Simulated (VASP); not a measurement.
Write the native input for VASP 6.6.1 that does the following.

```
Task                   : relaxation of cell and atoms
Functional             : PBE
Potentials or basis    : VASP PAW PBE potentials, release 64 (Y_sv, Nb_sv)
Cutoff                 : 600 eV
k mesh                 : 4 × 4 × 4
Occupations            : gaussian, width 0.1 eV
Spin                   : no spin polarisation
Dipole correction      : no
Further INCAR settings : ALGO = Fast; EDIFF = 1e-06; IBRION = 2; EDIFFG = -0.04; NSW = 90; ISIF = 3
```

The structure of Y3Nb lies in POSCAR:

```
Y3Nb
1.0
    4.5440979618      0.0000000000      0.0000000000
    0.0000000000      4.5440979618      0.0000000000
    0.0000000000      0.0000000000      4.5440979618
Y Nb
3 1
Direct
    0.0000000000      0.5000000000      0.5000000000
    0.5000000000      0.0000000000      0.5000000000
    0.5000000000      0.5000000000      0.0000000000
    0.0000000000      0.0000000000      0.0000000000
```

The input as run:

INCAR

```
  PREC = Accurate
  ENCUT = 600
  EDIFF = 1E-6
  ISMEAR = 0
  SIGMA = 0.1
  LREAL = False
  LASPH = True
  NELM = 80
  ALGO = Fast
  ISIF = 3
  LWAVE = False
  LCHARG = False
  GGA = PE
  IBRION = 2
  NSW = 90
  EDIFFG = -0.04
```

KPOINTS

```
Automatic mesh
0
Gamma
  4 4 4
```

Potentials or basis: VASP PAW PBE potentials, release 64 (Y_sv, Nb_sv).

Run with:

```sh
$ cat potpaw_PBE.64/Y_sv/POTCAR potpaw_PBE.64/Nb_sv/POTCAR > POTCAR
$ mpirun -np 1 vasp_std > vasp.out
```

It gave:

| Property | Result |
| --- | --- |
| Relaxed volume | 27.27 Å³/atom |
| Relaxed cell | a = 4.778 Å, b = 4.778 Å, c = 4.778 Å, α = 90.00°, β = 90.00°, γ = 90.00° |
| Space group after relaxing (to 0.1 Å) | Pm-3m (No. 221) |
| Energy gained by relaxing | 116.5 meV/atom |
| Ionic steps | 3 |
| Pressure after relaxing | 0.1 GPa |
| Band gap on the k mesh | zero (bands 23 and 24 overlap by 1.24 eV) |

Caveat: the volume moved by over 15 % at a fixed basis, so the end points are rough.

It took 15 min on 1 thread of Intel Xeon 8259CL (shared host), peak memory 0.24 GiB.
